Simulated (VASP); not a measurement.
Set up this calculation in VASP 6.6.1, as the native input.

- Task: single point
- Functional: PBE
- Potentials or basis: VASP PAW PBE potentials, release 64 (Ni, O)
- Cutoff: 520 eV
- k mesh: 17 × 17 × 17
- Occupations: fermi-dirac, width 0.03 eV
- Spin: collinear spin, ferromagnetic start
- Starting moments: [1.5, 0.0] μB
- Dipole correction: no
- Further INCAR settings: ALGO = Normal; EDIFF = 1e-06; NBANDS = 19

The structure of NiO lies in POSCAR:

```
NiO
1.0
    0.0000000000      2.0913100000      2.1331362000
    2.0913100000      0.0000000000      2.1331362000
    2.0913100000      2.0913100000      0.0000000000
Ni O
1 1
Direct
    0.0000000000      0.0000000000      0.0000000000
    0.5000000000      0.5000000000      0.5000000000
```

This cell differs from its parent crystal: zz strain of +2 %.

The input as run:

INCAR

```
SYSTEM = NiO
PREC     = Accurate       ! precision mode
ENCUT    = 520            ! plane-wave cutoff, eV
EDIFF    = 1E-6           ! SCF threshold, eV
ISMEAR   = -1             ! smearing method
SIGMA    = 0.03           ! smearing width, eV
LREAL    = .False.        ! projectors in reciprocal space
LASPH    = .True.         ! aspherical terms in the spheres
NELM     = 150            ! most SCF steps
ALGO     = Normal         ! electronic algorithm
ISIF     = 2              ! what is computed and relaxed
LWAVE    = .False.        ! write WAVECAR
LCHARG   = .False.        ! write CHGCAR
ISPIN    = 2              ! spin polarisation
MAGMOM   = 1.5 0          ! initial moments
LORBIT   = 11             ! projections on sites
LMAXMIX  = 4              ! l up to which the mixer works
GGA      = PE             ! functional
NBANDS   = 19             ! bands
```

KPOINTS

```
Automatic mesh
0
Gamma
  17 17 17
  0 0 0
```

Potentials or basis: VASP PAW PBE potentials, release 64 (Ni, O).

Run with:

```console
$ cat potpaw_PBE.64/Ni/POTCAR potpaw_PBE.64/O/POTCAR > POTCAR
$ mpirun -np 1 vasp_std > vasp.out
```

Results of the run:

- Pressure: 0.4 GPa
- Net moment: 1.76 μB per cell
- Site moments: Ni +1.45; O +0.27 μB
- Valence electrons inside the program's atomic spheres: Ni 8.94; O 4.97

Caveat: the cell differs from its parent crystal (zz strain of +2 %); a cell with one magnetic atom can't hold antiferromagnetic order, which such compounds often take.

It took 100 s on 1 thread of Intel(R) Xeon(R) 6975P-C (Granite Rapids) (shared host), peak memory 0.33 GiB.
